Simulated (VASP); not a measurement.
Input of a VASP 6.6.1 run:

INCAR

```
SYSTEM = HgTe
PREC = Accurate
ENCUT = 520
EDIFF = 1E-7
ISMEAR = 0
SIGMA = 0.1
LREAL = Auto
LASPH = .TRUE.
NELM = 60
ALGO = Normal
ISIF = 2
LWAVE = .FALSE.
LCHARG = .FALSE.
GGA = PS
NBANDS = 126
LUSENCCL = .FALSE.
```

KPOINTS

```
regular mesh
0
G
  8 4 2
  0 0 0
```

The input POSCAR:

```
HgTe
1.0
    4.6028626460      0.0000000000      0.0000000000
    0.0000000000     11.2746648388      0.0000000000
    0.0000000000      0.0000000000     16.2670761977
Hg Te
12 12
Direct
    0.0000000000      0.0321237130     -0.0068575864
    0.0000000000      0.3175019352      0.3343945886
    0.0000000000      0.6373934126      0.1587929141
    0.5000000000     -0.0344830137      0.2518668094
    0.5000000000      0.3149041955      0.0805808533
    0.5000000000      0.6826824842      0.4166724333
    0.5000000000      0.7792732541      0.7578737525
    0.5000000000      0.0991647315      0.5822720780
    0.5000000000      0.3845429537      0.9235242531
    0.0000000000      0.7339841824      0.4999942334
    0.0000000000      0.1017624712      0.8360858133
    0.0000000000      0.4511496804      0.6647998573
    0.5000000000      0.7192837921      0.2430296292
    0.5000000000      0.0620996317      0.0956159065
    0.5000000000      0.4136751890      0.4129675036
    0.0000000000      0.7502097595     -0.0008849428
    0.0000000000      0.0638303749      0.3355446474
    0.0000000000      0.3903050854      0.1706797606
    0.0000000000      0.0029914777      0.5036991631
    0.0000000000      0.3545670349      0.8210507601
    0.0000000000      0.6973828746      0.6736370375
    0.5000000000      0.0263615813      0.7459869061
    0.5000000000      0.3528362918      0.5811220193
    0.5000000000      0.6664569072      0.9175516094
```

Potentials or basis: VASP PAW PBE potentials, release 64 (Hg, Te).

Command:

```sh
$ cat potpaw_PBE.64/Hg/POTCAR potpaw_PBE.64/Te/POTCAR > POTCAR
$ mpirun -np 1 vasp_std > vasp.out
```

Question: Estimate the pressure.

Answer: 0.4 GPa.

Question: What does it give for the band gap on the k mesh?

Answer: Zero (bands 108 and 109 overlap by 0.27 eV).

Question: Predict the largest force.

Answer: 0.062 eV/Å.

Forces in eV/Å, atoms in the order of the input:
```
Hg   0.000 -0.020  0.059
Hg   0.000  0.000  0.007
Hg   0.000  0.010  0.008
Hg   0.000 -0.002  0.014
Hg   0.000 -0.020  0.059
Hg   0.000 -0.023 -0.040
Hg   0.000 -0.010 -0.008
Hg   0.000  0.000 -0.007
Hg   0.000  0.020 -0.059
Hg   0.000  0.023  0.040
Hg   0.000  0.020 -0.059
Hg   0.000  0.002 -0.014
Te   0.000 -0.007 -0.012
Te   0.000  0.007 -0.013
Te   0.000  0.006 -0.009
Te   0.000  0.016  0.002
Te   0.000  0.002 -0.012
Te   0.000 -0.012 -0.008
Te   0.000 -0.006  0.009
Te   0.000 -0.007  0.013
Te   0.000  0.007  0.012
Te   0.000  0.012  0.008
Te   0.000 -0.002  0.012
Te   0.000 -0.016 -0.002
```

Caveat: the PAW data sets were made with another functional, which shifts forces and pressure a little; spin-orbit coupling is left out, which moves the levels of the heavy elements.

Run time: the PBEsol single point behind this (24 atoms in its input) took 13 min of wall time on one NVIDIA H100 GPU, with one MPI rank of AMD EPYC 7R13 (Zen 3). The host and GPU were shared with other jobs.
